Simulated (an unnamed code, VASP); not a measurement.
MgO in VASP and in the unnamed code

Contents of POSCAR:

```
MgO
1.0
    3.7567823745      0.0000000000      0.0000000000
   -1.8783911873      3.2534689728      0.0000000000
    0.0000000000      0.0000000000      6.1173525397
Mg O
2 2
Direct
    0.3333333333      0.6666666667      0.9968935151
    0.6666666667      0.3333333333      0.4968935151
    0.3333333333      0.6666666667      0.3731064849
    0.6666666667      0.3333333333      0.8731064849
```

INCAR.step1

```
ALGO = Normal
EDIFF = 1E-4
ENCUT = 600
GGA = PE
ISMEAR = 0
LASPH = T
LCHARG = F
LREAL = F
LWAVE = T
NELM = 80
PREC = Accurate
SIGMA = 0.1
```

Contents of INCAR.step2:

```
ALGO = Normal
EDIFF = 1E-7
EDIFFG = -0.05
ENCUT = 600
IBRION = 2
ISIF = 3
ISMEAR = 0
ISTART = 1
LASPH = T
LCHARG = F
LMIXTAU = T
LREAL = F
LWAVE = F
METAGGA = R2SCAN
NELM = 80
NSW = 80
PREC = Accurate
SIGMA = 0.1
```

Contents of KPOINTS:

```
k-points
0
Gamma
  6 6 4
```

Input for the unnamed code:

```yaml
crystal:
  lattice:
    - [3.7567823745, 0.0, 0.0]
    - [-1.8783911873, 3.2534689728, 0.0]
    - [0.0, 0.0, 6.1173525397]
  atoms:
    - { symbol: Mg, position: [0.3333333333, 0.6666666667, 0.9968935151] }
    - { symbol: Mg, position: [0.6666666667, 0.3333333333, 0.4968935151] }
    - { symbol: O, position: [0.3333333333, 0.6666666667, 0.3731064849] }
    - { symbol: O, position: [0.6666666667, 0.3333333333, 0.8731064849] }
basis:
  ecutwfc: 500
kpoints:
  mp_grid: { grid: [6, 6, 4] }
hamiltonian:
  xc: r2scan
scf:
  occupations: { method: gaussian, width: 0.1 }
output:
  forces: true
  stress: true
  eigenvalues: true
relax:
  adjacent_minimum: "off"
  f_tol: 0.05
  max_steps: 60
  cell: { stress_tol: 0.5 }
```

Alike in both runs: task relaxation of cell and atoms; functional r2SCAN; k mesh 6 × 6 × 4; occupations gaussian, width 0.1 eV; no spin polarisation.

|  | VASP | unnamed code |
| --- | --- | --- |
| version | VASP 6.6.1 | unnamed code |
| potentials or method | VASP PAW PBE potentials, release 64 (Mg, O) | scalar-relativistic, plane waves, PAW |
| plane-wave cutoff (eV) | 600 | 500 |
| valence electrons in the cell | 16 | 32 |

The unnamed code gave:

```
gap on the k mesh at the Fermi level, each at its own relaxed structure (eV)  : 4.26
relaxed volume (Å³/atom)                                                      : 11.76
relaxed length of the cell vector where the two differ most in proportion (Å) : 5.051
```

**Question.** Estimate VASP's values.

**Answer.** gap on the k mesh at the Fermi level, each at its own relaxed structure (eV): 4.27; relaxed volume (Å³/atom): 11.75; relaxed length of the cell vector where the two differ most in proportion (Å): 5.059.

VASP's potentials were made for PBE, not for r2SCAN. VASP's potentials hold 16 valence electrons a cell and the unnamed code's 32, so a difference there can come from the potentials and not from the codes.

Noted on VASP's run: the volume moved by over 15 %.

Run times:

|  | VASP | unnamed code |
| --- | --- | --- |
| wall time | not given | 49 s |
| run on | 1 core | 1 thread |
| processor | Intel Xeon 6975P-C (Granite Rapids) | Arm Neoverse V2 |
| launch command | `mpirun -np 1 vasp_std > vasp.out` | `dft run input.yaml --threads 1 --pin off --max-ram 2560MiB --backend cpu --events-out ev --progress --plain --runs-dir out` |

Each run was timed once on a shared host, so it is rough. The unnamed code's time covers its whole relaxation, of 7 steps. The unnamed code was a development build.
